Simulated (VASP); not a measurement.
# Zn15O16 (a cell with a defect) in VASP: single point with PBE

Aim: the single point of Zn15O16 (a cell with a defect) with PBE.

Program: VASP 6.6.1. These are calculated values, not measurements. Logs are shortened: lines on timing, memory, paths and dates and some standing lists are left out, and cuts for length are marked.

## Step 1: The cell of the first run

The cell holds a defect, 31 atoms: a = 6.559 Å, b = 6.559 Å, c = 10.586 Å, α = 90.00°, β = 90.00°, γ = 120.00°.

## Step 2: Single point, PBE

File INCAR:

```
PREC     = Accurate       # precision mode
ENCUT    = 520            # plane-wave cutoff, eV
EDIFF    = 1E-6           # SCF threshold, eV
ISMEAR   = -1             # smearing method
SIGMA    = 0.01           # smearing width, eV
LREAL    = Auto         
LASPH    = T              # aspherical terms in the spheres
NELM     = 120            # most SCF steps
ALGO     = Normal         # electronic algorithm
ISIF     = 2              # what is computed and relaxed
LWAVE    = F              # write WAVECAR
LCHARG   = F              # write CHGCAR
GGA      = PE             # functional
NBANDS   = 159            # bands
NELECT   = 278.0        
GGA_COMPAT= F
```

File KPOINTS:

```
regular mesh
0
Gamma
  1 1 1
```

File POSCAR:

```
Zn15O16
1.0
    6.5588355000      0.0000000000      0.0000000000
   -3.2794177500      5.6801181700      0.0000000000
    0.0000000000      0.0000000000     10.5863357400
Zn O
15 16
Direct
    0.3433462245      0.1718138551      0.2541471446
    0.1667967973      0.3349023635      0.0053235606
    0.3258001175      0.1630680863      0.7499548659
    0.1611283971      0.3225909999      0.4916316776
    0.3327432112      0.6664975775      0.2575398199
    0.1667743161      0.8322524037      0.0053341403
    0.3327092345      0.6665445835      0.7439873620
    0.1609379574      0.8385508642      0.4915964435
    0.8272985641      0.1718839240      0.2544224051
    0.6660080344      0.3331427170     -0.0220722265
    0.8360037223      0.1631853374      0.7497856855
    0.8272759594      0.6557124145      0.2543773470
    0.6643096751      0.8322992337      0.0053212935
    0.8359666889      0.6730639901      0.7497699105
    0.6767960268      0.8385616034      0.4916656837
    0.3224786513      0.1612815038      0.4332530266
    0.1686568671      0.3384242973      0.1902258770
    0.3156791410      0.1580065719      0.9423928397
    0.1651724179      0.3314950400      0.6837777658
    0.3328574816      0.6665373654      0.4434502282
    0.1686278172      0.8304459271      0.1902294665
    0.3326445386      0.6664880706      0.9324137494
    0.1651648483      0.8340419791      0.6837575510
    0.8382609775      0.1613325590      0.4334653758
    0.6660862913      0.3331763431      0.1713649599
    0.8411396842      0.1579889666      0.9422702288
    0.6658269003      0.3330356770      0.7662397263
    0.8380817609      0.6770684843      0.4334418549
    0.6608560100      0.8305784948      0.1902344730
    0.8411311386      0.6834331406      0.9422417959
    0.6676962467      0.8339970857      0.6837951467
```

Potentials or basis: VASP PAW PBE potentials, release 64 (Zn, O).

On the command line:

```bash
$ cat potpaw_PBE.64/Zn/POTCAR potpaw_PBE.64/O/POTCAR > POTCAR
$ mpirun -np 1 vasp_gam > vasp.out
```

OUTCAR:

```text
PREC = Accurate
   ENCUT = 520
   EDIFF = 1E-6
   ISMEAR = -1
   LREAL = Auto
   LASPH = T
   NELM = 120
   ISIF = 2
   GGA = PE
   NELECT = 278.0

 ion  position               nearest neighbor table
   1  0.343  0.172  0.254-  16 1.90  25 2.03  17 2.05  21 2.05
   2  0.167  0.335  0.005-  17 1.96  26 1.97  18 1.97  22 2.04
   3  0.326  0.163  0.750-  27 1.94  23 2.00  19 2.00  18 2.04
   4  0.161  0.323  0.492-  16 1.93  24 1.93  20 2.02  19 2.03
   5  0.333  0.666  0.258-  20 1.97  21 2.00  17 2.00  29 2.00
   6  0.167  0.832  0.005-  21 1.96  30 1.97  18 1.97  22 2.04
   7  0.333  0.667  0.744-  22 1.99  31 2.01  19 2.01  23 2.01
   8  0.161  0.839  0.492-  16 1.93  28 1.93  20 2.02  23 2.03
   9  0.827  0.172  0.254-  24 1.90  25 2.03  29 2.05  17 2.05
  10  0.666  0.333  0.978-  26 2.03  18 2.03  30 2.03  25 2.05  27 2.24
  11  0.836  0.163  0.750-  27 1.94  19 2.00  31 2.00  26 2.04
  12  0.827  0.656  0.254-  28 1.90  25 2.03  29 2.05  21 2.05
  13  0.664  0.832  0.005-  29 1.96  26 1.97  30 1.97  22 2.04
  14  0.836  0.673  0.750-  27 1.94  31 2.00  23 2.00  30 2.04
  15  0.677  0.839  0.492-  24 1.93  28 1.93  20 2.02  31 2.03
  16  0.322  0.161  0.433-   1 1.90   4 1.93   8 1.93
  17  0.169  0.338  0.190-   2 1.96   5 2.00   1 2.05   9 2.05
  18  0.316  0.158  0.942-   6 1.97   2 1.97  10 2.03   3 2.04
  19  0.165  0.331  0.684-  11 2.00   3 2.00   7 2.01   4 2.03
  20  0.333  0.667  0.443-   5 1.97   8 2.02   4 2.02  15 2.02
  21  0.169  0.830  0.190-   6 1.96   5 2.00   1 2.05  12 2.05
  22  0.333  0.666  0.932-   7 1.99   2 2.04   6 2.04  13 2.04
  23  0.165  0.834  0.684-   3 2.00  14 2.00   7 2.01   8 2.03
  24  0.838  0.161  0.433-   9 1.90  15 1.93   4 1.93
  25  0.666  0.333  0.171-   1 2.03  12 2.03   9 2.03  10 2.05
  26  0.841  0.158  0.942-   2 1.97  13 1.97  10 2.03  11 2.04
  27  0.666  0.333  0.766-   3 1.94  11 1.94  14 1.94  10 2.24
  28  0.838  0.677  0.433-  12 1.90  15 1.93   8 1.93
  29  0.661  0.831  0.190-  13 1.96   5 2.00  12 2.05   9 2.05
  30  0.841  0.683  0.942-   6 1.97  13 1.97  10 2.03  14 2.04
  31  0.668  0.834  0.684-  11 2.00  14 2.00   7 2.01  15 2.03

  LATTYP: Found a hexagonal cell.
 ALAT       =     6.5588355000
 C/A-ratio  =     1.6140572118

  Lattice vectors:

 A1 = (   6.5588355000,   0.0000000000,   0.0000000000)
 A2 = (  -3.2794177500,   5.6801181700,   0.0000000000)
 A3 = (   0.0000000000,   0.0000000000,  10.5863357400)

Analysis of symmetry for initial positions (statically):
=====================================================================
 Subroutine PRICEL returns:
 Original cell was already a primitive cell.

 Routine SETGRP: Setting up the symmetry group for a
 hexagonal supercell.

 Subroutine GETGRP returns: Found  1 space group operations
 (whereof  1 operations were pure point group operations)
 out of a pool of 24 trial point group operations.

The static configuration has the point symmetry C_1 .

Analysis of symmetry for dynamics (positions and initial velocities):
=====================================================================
 Subroutine PRICEL returns:
 Original cell was already a primitive cell.

 Routine SETGRP: Setting up the symmetry group for a
 hexagonal supercell.

 Subroutine GETGRP returns: Found  1 space group operations
 (whereof  1 operations were pure point group operations)
 out of a pool of 24 trial point group operations.

The dynamic configuration has the point symmetry C_1 .

 Subroutine INISYM returns: Found  1 space group operations
 (whereof  1 operations are pure point group operations),
 and found     1 'primitive' translations

----------------------------------------------------------------------------------------

                                     Primitive cell

  volume of cell :     394.3935

  direct lattice vectors                    reciprocal lattice vectors
     6.558835500  0.000000000  0.000000000     0.152466089  0.088026338  0.000000000
    -3.279417750  5.680118170  0.000000000     0.000000000  0.176052675  0.000000000
     0.000000000  0.000000000 10.586335740     0.000000000  0.000000000  0.094461391

  length of vectors
     6.558835500  6.558835507 10.586335740     0.176052676  0.176052675  0.094461391

  position of ions in fractional coordinates (direct lattice)
     0.343346225  0.171813855  0.254147145
     0.166796797  0.334902363  0.005323561
     0.325800118  0.163068086  0.749954866
     0.161128397  0.322591000  0.491631678
     0.332743211  0.666497578  0.257539820
     0.166774316  0.832252404  0.005334140
[... 23 lines left out ...]
     0.841131139  0.683433141  0.942241796
     0.667696247  0.833997086  0.683795147

  ion indices of the primitive-cell ions
   primitive index   ion index
                 1           1
                 2           2
                 3           3
                 4           4
                 5           5
                 6           6
[... 23 lines left out ...]
                30          30
                31          31

----------------------------------------------------------------------------------------

 KPOINTS: regular mesh

Automatic generation of k-mesh.
 Grid dimensions read from file:
 generate k-points for:    1    1    1

 Generating k-lattice:

  Cartesian coordinates                     Fractional coordinates (reciprocal lattice)
     0.152466089  0.088026338  0.000000000     1.000000000  0.000000000  0.000000000
     0.000000000  0.176052675  0.000000000     0.000000000  1.000000000  0.000000000
     0.000000000  0.000000000  0.094461391     0.000000000  0.000000000  1.000000000

  Length of vectors
     0.176052676  0.176052675  0.094461391

  Shift w.r.t. Gamma in fractional coordinates (k-lattice)
     0.000000000  0.000000000  0.000000000

 Subroutine IBZKPT returns following result:
 ===========================================

 Found      1 irreducible k-points:

 Following reciprocal coordinates:
            Coordinates               Weight
  0.000000  0.000000  0.000000      1.000000
   k-points           NKPTS =      1   k-points in BZ     NKDIM =      1   number of bands    NBANDS=    159
   number of dos      NEDOS =    301   number of ions     NIONS =     31
   total plane-waves  NPLWV = 200000
   dimension x,y,z NGX =    50 NGY =   50 NGZ =   80
   dimension x,y,z NGXF=   100 NGYF=  100 NGZF=  160
   ions per type =              15  16
   NGX,Y,Z   is equivalent  to a cutoff of  12.67, 12.67, 12.56 a.u.
   NGXF,Y,Z  is equivalent  to a cutoff of  25.35, 25.35, 25.13 a.u.
 SYSTEM =  unknown system
   PREC   = accura    normal or accurate (medium, high low for compatibility)
   ISTART =      0    job   : 0-new  1-cont  2-samecut
   ICHARG =      2    charge: 1-file 2-atom 10-const
   ISPIN  =      1    spin polarized calculation?
   LNONCOLLINEAR =      F non collinear calculations
   LSORBIT =      F    spin-orbit coupling
   LASPH  =      T    aspherical Exc in radial PAW
   ENCUT  =  520.0 eV  38.22 Ry    6.18 a.u.  12.20 12.20 19.68*2*pi/ulx,y,z
   NELM   =    120;   NELMIN=  2; NELMDL= -5     # of ELM steps
   EDIFF  = 0.1E-05   stopping-criterion for ELM
   LREAL  =      T    real-space projection
   EDIFFG = 0.1E-04   stopping-criterion for IOM
   NSW    =      0    number of steps for IOM
   IBRION =     -1    ionic relax: 0-MD 1-quasi-New 2-CG
   NFREE  =      0    steps in history (QN), initial steepest desc. (CG)
   ISIF   =      2    stress and relaxation
   ISYM   =      2    0-nonsym 1-usesym 2-fastsym
   POTIM  = 0.5000    time-step for ionic-motion
   TEBEG  =    0.0;   TEEND  =   0.0 temperature during run
   PSTRESS=    0.0 pullay stress
   NELECT =     278.0000    total number of electrons
   NUPDOWN=      -1.0000    fix difference up-down
   EMIN   =  10.00;   EMAX   =-10.00  energy-range for DOS
   EFERMI =   0.00;   METHOD = LEGACY
   ISMEAR =    -1;   SIGMA  =   0.01  broadening in eV -4-tet -1-fermi 0-gaus
   EFERMI_NEDOS =   21; number of points for ismear=-14 and -15
   IALGO  =     38    algorithm
   IMIX   =      4    mixing-type and parameters
     AMIX     =   0.40;   BMIX     =  1.00
     AMIX_MAG =   1.60;   BMIX_MAG =  1.00
  volume/ion in A,a.u.               =      12.72        85.85
  Fermi-wavevector in a.u.,A,eV,Ry     =   1.456956  2.753248 28.881379  2.122721
  Thomas-Fermi vector in A             =   2.573814
   LORBIT       =      0    0 simple, 1 ext, 2 COOP (PROOUT), +10 PAW based schemes
   GGA     = PE    functional components
   LHFCALC =     F    Hartree Fock is set to
   AEXX    =    0.0000 exact exchange contribution
   IVDW    =     0    specifies the selected vdW correction
   LEPSILON=     F    determine dielectric tensor
   LRPA    =     F    only Hartree local field effects (RPA)
 non-spin polarized calculation
  energy-cutoff  :      520.00
  volume of cell :      394.39
 maximum number of plane-waves:      5306
 NGX is ok and might be reduce to    50
   NGX = 25   NGY = 25   NGZ = 39

 number of electron     278.0000069 magnetization

 Free energy of the ion-electron system (eV)
  ---------------------------------------------------
  ext. energy  EPLUGINS =         0.00000000
  ---------------------------------------------------
  free energy    TOTEN  =      -129.55582595 eV

  energy without entropy =     -129.55578576  energy(sigma->0) =     -129.55580585

 E-fermi :   1.5199     XC(G=0): -10.4773

 val. band max:        1.4203483357   @ k =   0.0000   0.0000   0.0000
 cond. band min:       1.6125024438   @ k =   0.0000   0.0000   0.0000
 fundamental gap:      0.1921541081
 Fermi energy:         1.5198550447

 k-point     1 :       0.0000    0.0000    0.0000
  band No.  band energies     occupation
      1     -17.1303      2.00000
      2     -16.7856      2.00000
      3     -16.6297      2.00000
      4     -16.5338      2.00000
      5     -16.5334      2.00000
      6     -16.4915      2.00000
[... 143 lines left out ...]
    150       6.6883      0.00000
    151       6.6886      0.00000
 [bands above 151 left out]

------------------------ aborting loop because EDIFF is reached ----------------------------------------

  FORCE on cell =-STRESS in cart. coord.  units (eV):
  Direction    XX          YY          ZZ          XY          YZ          ZX
  --------------------------------------------------------------------------------------
  -------------------------------------------------------------------------------------
  Total       24.2875775     24.2805445     12.1899669      0.0033030      0.0032442      0.0085340
  in kB       98.6654289     98.6368582     49.5203080      0.0134179      0.0131794      0.0346683
  external PRESSURE =      82.2741984 kB  Pullay stress =       0.0000000 kB

 VOLUME and BASIS-vectors are now :
 -----------------------------------------------------------------------------
  energy-cutoff  :      520.00
  volume of cell :      394.39
      direct lattice vectors                 reciprocal lattice vectors
     6.558835500  0.000000000  0.000000000     0.152466089  0.088026338  0.000000000
    -3.279417750  5.680118170  0.000000000     0.000000000  0.176052675  0.000000000
     0.000000000  0.000000000 10.586335740     0.000000000  0.000000000  0.094461391

 POSITION                                       TOTAL-FORCE (eV/Angst)
 -----------------------------------------------------------------------------------
      1.68850      0.97592      2.69049         0.011357      0.005533     -0.046122
     -0.00429      1.90229      0.05636        -0.000212      0.015544      0.008294
      1.60210      0.92625      7.93927        -0.014348     -0.008859     -0.005725
     -0.00110      1.83236      5.20458        -0.002958      0.024129      0.012421
     -0.00332      3.78579      2.72640         0.000691      0.000109     -0.002691
     -1.63546      4.72729      0.05647         0.014542     -0.009366      0.007458
[... 23 lines left out ...]
      3.27558      3.88198      9.97489         0.000358     -0.010598     -0.013461
      1.64428      4.73720      7.23889        -0.001634      0.000269     -0.021937
 -----------------------------------------------------------------------------------
    total drift:                                0.008532      0.001515      0.022222

  FREE ENERGIE OF THE ION-ELECTRON SYSTEM (eV)
  ---------------------------------------------------
  free  energy   TOTEN  =      -129.5558259507 eV

  energy  without entropy=     -129.5557857564  energy(sigma->0) =     -129.55580585
```

Run time: 8.3 min. Hardware: 1 thread of Intel Xeon 8481C, shared host; peak memory 0.44 GiB.

What came out:

```
Free energy   : -129.5558 eV
Largest force : 0.078 eV/Å
```

Forces on the atoms (eV/Å):
```
Zn   0.011  0.006 -0.046
Zn   0.000  0.016  0.008
Zn  -0.014 -0.009 -0.006
Zn  -0.003  0.024  0.012
Zn   0.001  0.000 -0.003
Zn   0.015 -0.009  0.007
Zn  -0.002 -0.001  0.004
Zn   0.019 -0.012  0.013
Zn  -0.009  0.006 -0.054
Zn   0.001  0.001  0.004
Zn   0.015 -0.009 -0.003
Zn   0.001 -0.011 -0.052
Zn  -0.014 -0.008  0.008
Zn   0.000  0.019 -0.003
Zn  -0.021 -0.013  0.013
O    0.052  0.029  0.050
O   -0.002 -0.009  0.013
O    0.010  0.005 -0.013
O    0.000  0.001 -0.021
O    0.003  0.001  0.040
O   -0.009  0.005  0.013
O    0.000  0.000  0.000
O    0.000 -0.003 -0.020
O   -0.053  0.032  0.048
O    0.000 -0.001 -0.021
O   -0.009  0.006 -0.016
O    0.003  0.003 -0.005
O    0.001 -0.061  0.048
O    0.006  0.004  0.014
O    0.000 -0.011 -0.013
O   -0.002  0.000 -0.022
```

Levels at points of the mesh, in eV from the Fermi level:
```tsv
k point	band 135	band 136	band 137	band 138	band 139	band 140	band 141	band 142	band 143	band 144
(0.00, 0.00, 0.00)	-0.93	-0.93	-0.81	-0.10	-0.10	0.09	2.52	2.97	4.45	4.69
```

Caveat: the k points lie up to 1.11 Å⁻¹ apart, too coarse for converged energies, forces and pressures; the cell carries a net charge on a neutralising background, which shifts energy and pressure; the cell is charged against a uniform background, so pressure and absolute levels hang on convention.
